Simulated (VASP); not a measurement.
# SnSO in VASP: settings compared

The runs below take SnSO through single point, with PBE, LDA, r2SCAN.

Everything below comes from runs of VASP 6.6.1. Logs are shortened: lines on timing, memory, paths and dates and some standing lists are left out, and cuts for length are marked.

## (1) The cell of the first run

The cell holds a slab with vacuum, 3 atoms: a = 3.427 Å, b = 3.427 Å, c = 29.111 Å, α = 90.00°, β = 90.00°, γ = 120.00°.

## (2) Single point, PBE

INCAR

```
SYSTEM = SnSO
PREC     = Accurate       ! precision mode
ENCUT    = 520            ! plane-wave cutoff, eV
EDIFF    = 1E-6           ! SCF threshold, eV
ISMEAR   = -1             ! smearing method
SIGMA    = 0.02           ! smearing width, eV
LREAL    = .False.        ! projectors in reciprocal space
LASPH    = .True.         ! aspherical terms in the spheres
NELM     = 60             ! most SCF steps
ALGO     = Normal         ! electronic algorithm
ISIF     = 2              ! what is computed and relaxed
LWAVE    = .False.        ! write WAVECAR
LCHARG   = .False.        ! write CHGCAR
LDIPOL   = .True.       
IDIPOL   = 3            
DIPOL    = 0.5 0.5 0.309
GGA      = PE             ! functional
NBANDS   = 20             ! bands
```

KPOINTS

```
Automatic mesh
0
Gamma
  12 12 1
  0 0 0
```

POSCAR

```
SnSO
1.0
    3.4272658752      0.0000000000      0.0000000000
   -1.7136329376      2.9680993135      0.0000000000
    0.0000000000      0.0000000000     29.1107887816
Sn O S
1 1 1
Direct
    0.0000000000      0.0000000000      0.3160354285
    0.3333333333      0.6666666667      0.3476726641
    0.6666666667      0.3333333333      0.2637830929
```

Potentials or basis: VASP PAW PBE potentials, release 64 (Sn_d, O, S).

Started as:

```console
cat potpaw_PBE.64/Sn_d/POTCAR potpaw_PBE.64/O/POTCAR potpaw_PBE.64/S/POTCAR > POTCAR
mpirun -np 1 vasp_std > vasp.out
```

OUTCAR:

```text
SYSTEM = SnSO
   PREC = Accurate
   ENCUT = 520
   EDIFF = 1E-6
   ISMEAR = -1
   LREAL = .False.
   LASPH = .True.
   NELM = 60
   ISIF = 2
   GGA = PE

 ion  position               nearest neighbor table
   1  0.000  0.000  0.316-   2 2.18   2 2.18   2 2.18   3 2.50   3 2.50   3 2.50
   2  0.333  0.667  0.348-   1 2.18   1 2.18   1 2.18
   3  0.667  0.333  0.264-   1 2.50   1 2.50   1 2.50

  LATTYP: Found a hexagonal cell.
 ALAT       =     3.4272658752
 C/A-ratio  =     8.4938810824

  Lattice vectors:

 A1 = (   3.4272658752,   0.0000000000,   0.0000000000)
 A2 = (  -1.7136329376,   2.9680993135,   0.0000000000)
 A3 = (   0.0000000000,   0.0000000000,  29.1107887816)

Analysis of symmetry for initial positions (statically):
=====================================================================
 Subroutine PRICEL returns:
 Original cell was already a primitive cell.

 Routine SETGRP: Setting up the symmetry group for a
 hexagonal supercell.

 Subroutine GETGRP returns: Found  6 space group operations
 (whereof  6 operations were pure point group operations)
 out of a pool of 24 trial point group operations.

The static configuration has the point symmetry C_3v.

Analysis of symmetry for dynamics (positions and initial velocities):
=====================================================================
 Subroutine PRICEL returns:
 Original cell was already a primitive cell.

 Routine SETGRP: Setting up the symmetry group for a
 hexagonal supercell.

 Subroutine GETGRP returns: Found  6 space group operations
 (whereof  6 operations were pure point group operations)
 out of a pool of 24 trial point group operations.

The dynamic configuration has the point symmetry C_3v.

 Subroutine INISYM returns: Found  6 space group operations
 (whereof  6 operations are pure point group operations),
 and found     1 'primitive' translations

----------------------------------------------------------------------------------------

                                     Primitive cell

  volume of cell :     296.1285

  direct lattice vectors                    reciprocal lattice vectors
     3.427265875  0.000000000  0.000000000     0.291777772  0.168457975  0.000000000
    -1.713632938  2.968099313  0.000000000     0.000000000  0.336915950  0.000000000
     0.000000000  0.000000000 29.110788782     0.000000000  0.000000000  0.034351525

  length of vectors
     3.427265875  3.427265875 29.110788782     0.336915950  0.336915950  0.034351525

  position of ions in fractional coordinates (direct lattice)
     0.000000000  0.000000000  0.316035429
     0.333333333  0.666666667  0.347672664
     0.666666667  0.333333333  0.263783093

  ion indices of the primitive-cell ions
   primitive index   ion index
                 1           1
                 2           2
                 3           3

----------------------------------------------------------------------------------------

 KPOINTS: Automatic mesh

Automatic generation of k-mesh.
 Grid dimensions read from file:
 generate k-points for:   12   12    1

 Generating k-lattice:

  Cartesian coordinates                     Fractional coordinates (reciprocal lattice)
     0.024314814  0.014038165  0.000000000     0.083333333  0.000000000  0.000000000
     0.000000000  0.028076329  0.000000000     0.000000000  0.083333333  0.000000000
     0.000000000  0.000000000  0.034351525     0.000000000  0.000000000  1.000000000

  Length of vectors
     0.028076329  0.028076329  0.034351525

  Shift w.r.t. Gamma in fractional coordinates (k-lattice)
     0.000000000  0.000000000  0.000000000

 Subroutine IBZKPT returns following result:
 ===========================================

 Found     19 irreducible k-points:

 Following reciprocal coordinates:
            Coordinates               Weight
  0.000000  0.000000  0.000000      1.000000
  0.083333  0.000000  0.000000      6.000000
  0.166667  0.000000  0.000000      6.000000
  0.250000  0.000000  0.000000      6.000000
  0.333333  0.000000  0.000000      6.000000
  0.416667  0.000000  0.000000      6.000000
[... 11 lines left out ...]
  0.333333  0.250000  0.000000     12.000000
  0.333333  0.333333  0.000000      2.000000
   k-points           NKPTS =     19   k-points in BZ     NKDIM =     19   number of bands    NBANDS=     20
   number of dos      NEDOS =    301   number of ions     NIONS =      3
   total plane-waves  NPLWV = 175616
   dimension x,y,z NGX =    28 NGY =   28 NGZ =  224
   dimension x,y,z NGXF=    56 NGYF=   56 NGZF=  448
   ions per type =               1   1   1
   NGX,Y,Z   is equivalent  to a cutoff of  13.58, 13.58, 12.79 a.u.
   NGXF,Y,Z  is equivalent  to a cutoff of  27.16, 27.16, 25.58 a.u.
 SYSTEM =  SnSO
   PREC   = accura    normal or accurate (medium, high low for compatibility)
   ISTART =      0    job   : 0-new  1-cont  2-samecut
   ICHARG =      2    charge: 1-file 2-atom 10-const
   ISPIN  =      1    spin polarized calculation?
   LNONCOLLINEAR =      F non collinear calculations
   LSORBIT =      F    spin-orbit coupling
   LASPH  =      T    aspherical Exc in radial PAW
   ENCUT  =  520.0 eV  38.22 Ry    6.18 a.u.   6.37  6.37 54.13*2*pi/ulx,y,z
   NELM   =     60;   NELMIN=  2; NELMDL= -5     # of ELM steps
   EDIFF  = 0.1E-05   stopping-criterion for ELM
   LREAL  =      F    real-space projection
   EDIFFG = 0.1E-04   stopping-criterion for IOM
   NSW    =      0    number of steps for IOM
   IBRION =     -1    ionic relax: 0-MD 1-quasi-New 2-CG
   NFREE  =      0    steps in history (QN), initial steepest desc. (CG)
   ISIF   =      2    stress and relaxation
   ISYM   =      2    0-nonsym 1-usesym 2-fastsym
   POTIM  = 0.5000    time-step for ionic-motion
   TEBEG  =    0.0;   TEEND  =   0.0 temperature during run
   PSTRESS=    0.0 pullay stress
   NELECT =      26.0000    total number of electrons
   NUPDOWN=      -1.0000    fix difference up-down
   EMIN   =  10.00;   EMAX   =-10.00  energy-range for DOS
   EFERMI =   0.00;   METHOD = LEGACY
   ISMEAR =    -1;   SIGMA  =   0.02  broadening in eV -4-tet -1-fermi 0-gaus
   EFERMI_NEDOS =   21; number of points for ismear=-14 and -15
   IALGO  =     38    algorithm
   IMIX   =      4    mixing-type and parameters
     AMIX     =   0.40;   BMIX     =  1.00
     AMIX_MAG =   1.60;   BMIX_MAG =  1.00
  volume/ion in A,a.u.               =      98.71       666.12
  Fermi-wavevector in a.u.,A,eV,Ry     =   0.727622  1.375006  7.203386  0.529434
  Thomas-Fermi vector in A             =   1.818892
   LORBIT       =      0    0 simple, 1 ext, 2 COOP (PROOUT), +10 PAW based schemes
   GGA     = PE    functional components
   LHFCALC =     F    Hartree Fock is set to
   AEXX    =    0.0000 exact exchange contribution
   IVDW    =     0    specifies the selected vdW correction
   LEPSILON=     F    determine dielectric tensor
   LRPA    =     F    only Hartree local field effects (RPA)
 non-spin polarized calculation
  energy-cutoff  :      520.00
  volume of cell :      296.13
 maximum number of plane-waves:      8037
 NGX is ok and might be reduce to    28
   NGX = 13   NGY = 13   NGZ =109

 dipolmoment           0.000000      0.000000     -0.011586 electrons x Angstroem

 number of electron      26.0000004 magnetization

 dipolmoment           0.000000      0.000000      0.000324 electrons x Angstroem

 Free energy of the ion-electron system (eV)
  ---------------------------------------------------
  ext. energy  EPLUGINS =         0.00000000
  ---------------------------------------------------
  free energy    TOTEN  =       -15.18862775 eV

  energy without entropy =      -15.18862775  energy(sigma->0) =      -15.18862775

 E-fermi :  -3.7132     XC(G=0):  -2.1462

 val. band max:       -4.1642296869   @ k =   0.0000   0.0000   0.0000
 cond. band min:      -3.2817636999   @ k =   0.0000   0.0000   0.0000
 fundamental gap:      0.8824659870
 Fermi energy:        -3.7132039003

 k-point     1 :       0.0000    0.0000    0.0000
  band No.  band energies     occupation
      1     -25.5128      2.00000
      2     -25.4453      2.00000
      3     -25.4453      2.00000
      4     -25.3449      2.00000
      5     -25.3449      2.00000
      6     -22.4982      2.00000
[... 12 lines left out ...]
     19       2.4315      0.00000
     20       2.7392      0.00000

 k-point     2 :       0.0833    0.0000    0.0000
  band No.  band energies     occupation
      1     -25.5244      2.00000
      2     -25.4462      2.00000
      3     -25.4376      2.00000
      4     -25.3503      2.00000
      5     -25.3442      2.00000
      6     -22.4408      2.00000
[... 12 lines left out ...]
     19       2.5416      0.00000
     20       2.6746      0.00000

 k-point     3 :       0.1667    0.0000    0.0000
  band No.  band energies     occupation
      1     -25.5737      2.00000
      2     -25.4328      2.00000
      3     -25.4197      2.00000
      4     -25.3614      2.00000
      5     -25.3390      2.00000
      6     -22.2795      2.00000
[... 12 lines left out ...]
     19       2.8697      0.00000
     20       3.0668      0.00000

 k-point     4 :       0.2500    0.0000    0.0000
  band No.  band energies     occupation
      1     -25.6496      2.00000
      2     -25.4136      2.00000
      3     -25.4052      2.00000
      4     -25.3656      2.00000
      5     -25.3215      2.00000
      6     -22.0472      2.00000
[... 314 lines left out ...]
 k-point    18 :       0.3333    0.2500    0.0000
  band No.  band energies     occupation
      1     -25.7381      2.00000
      2     -25.4720      2.00000
      3     -25.3743      2.00000
      4     -25.3421      2.00000
      5     -25.3059      2.00000
      6     -21.3956      2.00000
[... 12 lines left out ...]
     19       5.5188      0.00000
     20       6.0394      0.00000

 k-point    19 :       0.3333    0.3333    0.0000
  band No.  band energies     occupation
      1     -25.7298      2.00000
      2     -25.4867      2.00000
      3     -25.3530      2.00000
      4     -25.3436      2.00000
      5     -25.3259      2.00000
      6     -21.3511      2.00000
[... 12 lines left out ...]
     19       5.9511      0.00000
     20       6.0468      0.00000

------------------------ aborting loop because EDIFF is reached ----------------------------------------

 vacuum level on the upper side and lower side of the slab       (xc-potential included)        -0.004        -0.010

  FORCE on cell =-STRESS in cart. coord.  units (eV):
  Direction    XX          YY          ZZ          XY          YZ          ZX
  --------------------------------------------------------------------------------------
  -------------------------------------------------------------------------------------
  Total        1.4023591      1.4023591      0.9006967      0.0000000      0.0000000      0.0000000
  in kB        7.5873415      7.5873415      4.8731405      0.0000000      0.0000000      0.0000000
  external PRESSURE =       6.6826079 kB  Pullay stress =       0.0000000 kB

 VOLUME and BASIS-vectors are now :
 -----------------------------------------------------------------------------
  energy-cutoff  :      520.00
  volume of cell :      296.13
      direct lattice vectors                 reciprocal lattice vectors
     3.427265875  0.000000000  0.000000000     0.291777772  0.168457975  0.000000000
    -1.713632938  2.968099313  0.000000000     0.000000000  0.336915950  0.000000000
     0.000000000  0.000000000 29.110788782     0.000000000  0.000000000  0.034351525

 POSITION                                       TOTAL-FORCE (eV/Angst)
 -----------------------------------------------------------------------------------
      0.00000      0.00000      9.20004        -0.000000      0.000000     -0.066124
     -0.00000      1.97873     10.12103         0.000000     -0.000000      0.426677
      1.71363      0.98937      7.67893         0.000000      0.000000     -0.360553
 -----------------------------------------------------------------------------------
    total drift:                                0.000000     -0.000000     -0.000534

  FREE ENERGIE OF THE ION-ELECTRON SYSTEM (eV)
  ---------------------------------------------------
  free  energy   TOTEN  =       -15.1886277536 eV

  energy  without entropy=      -15.1886277536  energy(sigma->0) =      -15.18862775

 vacuum level on the upper side and lower side of the slab         2.091         2.085
```

Run time: 3.4 min. Hardware: 1 thread of Intel Xeon Platinum 8259CL at 2.50GHz (Skylake/Cascade Lake), shared host; peak memory 0.48 GiB.

What came out:

| Property | Result |
| --- | --- |
| Free energy | -15.1886 eV |
| Largest force | 0.427 eV/Å |
| Band gap on the k mesh | 0.88 eV |

Forces in eV/Å, atoms in the order of the input:
```
Sn   0.000  0.000 -0.066
O    0.000  0.000  0.427
S    0.000  0.000 -0.361
```

Caveat: spin-orbit coupling is left out, which moves the levels of the heavy elements.

## (3) Single point, LDA

INCAR

```
PREC = Accurate
ENCUT = 520
EDIFF = 1E-7
ISMEAR = 0
SIGMA = 0.01
LREAL = False
LASPH = True
NELM = 60
ALGO = Normal
ISIF = 2
LWAVE = False
LCHARG = False
LDIPOL = True
IDIPOL = 3
DIPOL = 0.5 0.5 0.309
NBANDS = 20
```

KPOINTS

```
regular mesh
0
Gamma
  12 12 1
```

POSCAR is that of step 2.

Potentials or basis: VASP PAW LDA potentials, release 64 (Sn_d, O, S).

Started as:

```console
cat potpaw_LDA.64/Sn_d/POTCAR potpaw_LDA.64/O/POTCAR potpaw_LDA.64/S/POTCAR > POTCAR
mpirun -np 1 vasp_std > vasp.out
```

Run time: 3.3 min. Hardware: 1 thread of Intel Xeon Platinum 8259CL at 2.50GHz (Skylake/Cascade Lake), shared host; peak memory 0.4 GiB.

The run converged. Its results:

```
Free energy            : -17.1596 eV
Largest force          : 0.162 eV/Å
Band gap on the k mesh : 0.75 eV
```

Forces in eV/Å, atoms in the order of the input:
```
Sn   0.000  0.000 -0.044
O    0.000  0.000 -0.118
S    0.000  0.000  0.162
```

Levels at points of the mesh, in eV from the valence-band top:
```tsv
k point	band 10	band 11	band 12	band 13	band 14	band 15	band 16	band 17
(0.00, 0.00, 0.00)	-2.90	-1.81	0.00	0.00	0.75	4.55	6.04	6.30
(0.50, 0.00, 0.00)	-4.01	-2.60	-1.27	-0.73	1.74	4.77	6.61	7.10
```

Caveat: semilocal functionals underestimate gaps, and a narrow one can read as zero; spin-orbit coupling is left out, which moves the levels of the heavy elements.

## (4) Single point, r2SCAN

POSCAR is that of step 3.

INCAR.step1

```
PREC     = Accurate       # precision mode
ENCUT    = 520            # plane-wave cutoff, eV
ISMEAR   = 0              # smearing method
SIGMA    = 0.01           # smearing width, eV
LREAL    = F              # projectors in reciprocal space
LASPH    = T              # aspherical terms in the spheres
NELM     = 80             # most SCF steps
LDIPOL   = T            
IDIPOL   = 3            
DIPOL    = 0.5 0.5 0.309
NBANDS   = 20             # bands
GGA      = PE             # functional
ALGO     = Normal         # electronic algorithm
EDIFF    = 1E-4           # SCF threshold, eV
LWAVE    = T              # write WAVECAR
LCHARG   = F              # write CHGCAR
```

INCAR.step2

```
PREC     = Accurate       # precision mode
ENCUT    = 520            # plane-wave cutoff, eV
EDIFF    = 1E-6           # SCF threshold, eV
ISMEAR   = 0              # smearing method
SIGMA    = 0.01           # smearing width, eV
LREAL    = F              # projectors in reciprocal space
LASPH    = T              # aspherical terms in the spheres
NELM     = 80             # most SCF steps
ALGO     = Normal         # electronic algorithm
ISIF     = 2              # what is computed and relaxed
LWAVE    = F              # write WAVECAR
LCHARG   = F              # write CHGCAR
LDIPOL   = T            
IDIPOL   = 3            
DIPOL    = 0.5 0.5 0.309
METAGGA  = R2SCAN         # meta-GGA
LMIXTAU  = T            
NBANDS   = 20             # bands
ISTART   = 1
```

KPOINTS is that of step 3.

Potentials or basis: VASP PAW PBE potentials, release 64 (Sn_d, O, S).

Started as:

```console
cat potpaw_PBE.64/Sn_d/POTCAR potpaw_PBE.64/O/POTCAR potpaw_PBE.64/S/POTCAR > POTCAR
cp INCAR.step1 INCAR
mpirun -np 1 vasp_std > vasp.out
cp INCAR.step2 INCAR
mpirun -np 1 vasp_std > vasp.out
```

Run time: 13 min. Hardware: 1 thread of Intel Xeon Platinum 8259CL at 2.50GHz (Skylake/Cascade Lake), shared host; peak memory 0.53 GiB.

Results (log left out):

* Free energy: -41.3205 eV
* Largest force: 0.093 eV/Å
* Band gap on the k mesh: 1.25 eV

Forces on the atoms (eV/Å):
```
Sn   0.000  0.000 -0.093
O    0.000  0.000  0.081
S    0.000  0.000  0.012
```

Levels at points of the mesh, in eV from the valence-band top:
```csv
k point,band 10,band 11,band 12,band 13,band 14,band 15,band 16,band 17
"(0.00, 0.00, 0.00)",-2.98,-1.90,0.00,0.00,1.25,5.40,6.45,6.55
"(0.50, 0.00, 0.00)",-4.07,-2.69,-1.34,-0.75,2.30,5.52,7.43,7.82
```

Caveat: the PAW data sets were made with another functional, which shifts forces and pressure a little; spin-orbit coupling is left out, which moves the levels of the heavy elements.

## (5) Summary

| level | potentials or basis | smearing | gap on the mesh (eV) | largest force (eV/Å) |
| --- | --- | --- | --- | --- |
| PBE | VASP PAW PBE potentials, release 64 (Sn_d, O, S) | fermi-dirac 0.02 eV | 0.88 | 0.43 |
| LDA | VASP PAW LDA potentials, release 64 (Sn_d, O, S) | gaussian 0.01 eV | 0.75 | 0.16 |
| r2SCAN | VASP PAW PBE potentials, release 64 (Sn_d, O, S) | gaussian 0.01 eV | 1.25 | 0.09 |

Alike in all rows: task single point; no spin polarisation; cell as given; k mesh 12 × 12 × 1; cutoff (eV) 520.

Caveats: spin-orbit coupling is left out, which moves the levels of the heavy elements; semilocal functionals underestimate gaps, and a narrow one can read as zero (at least some runs); the PAW data sets were made with another functional, which shifts forces and pressure a little (at least some runs).

Total energies depend on the potentials used, so only differences within one code and one set of settings carry meaning.
